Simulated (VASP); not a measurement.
Set up this calculation in VASP 6.6.1, as the native input.

```yaml
Task: single point
Functional: PBE
Potentials_or_basis: VASP PAW PBE potentials, release 64 (In_d, P)
Cutoff: 500 eV
k_mesh: 2 × 2 × 2
Occupations: gaussian, width 0.01 eV
Spin: no spin polarisation
Dipole_correction: no
Further_INCAR_settings: ALGO = Normal; EDIFF = 1e-06; NBANDS = 16
```

The structure of InP lies in POSCAR:

```
InP
1.0
    0.0000000000      2.9100000000      2.9100000000
    2.9100000000      0.0000000000      2.9100000000
    2.9100000000      2.9100000000      0.0000000000
In P
1 1
Direct
    0.0000000000      0.0000000000      0.0000000000
    0.2737164900      0.2589639000      0.2785308600
```

These files were run (other wordings do the same):

INCAR

```
SYSTEM = InP
PREC = Accurate ; ENCUT = 500
EDIFF = 1E-6 ; ISMEAR = 0
SIGMA = 0.01 ; LREAL = .FALSE.
LASPH = .TRUE. ; NELM = 120
ALGO = Normal ; ISIF = 2
LWAVE = .FALSE. ; LCHARG = .FALSE.
GGA = PE ; NBANDS = 16
GGA_COMPAT = .FALSE.
```

KPOINTS

```
Automatic mesh
0
G
  2 2 2
  0 0 0
```

Potentials or basis: VASP PAW PBE potentials, release 64 (In_d, P).

The run is started by

```bash
$ cat potpaw_PBE.64/In_d/POTCAR potpaw_PBE.64/P/POTCAR > POTCAR
$ mpirun -np 1 vasp_std > vasp.out
```

Results of the run:

The pressure is 10.2 GPa and the largest force is 1.305 eV/Å. The band gap on the k mesh is 0.42 eV, direct.

Caveat: the k points lie up to 0.93 Å⁻¹ apart; spin-orbit coupling is left out, which moves the levels of the heavy elements; forces of over 1 eV/Å act on the atoms, so gaps and moduli don't describe the material at rest.

Run time: 7.4 s on 1 thread of Intel(R) Xeon(R) Platinum 8488C (Sapphire Rapids), on a shared host, peak memory 0.16 GiB.
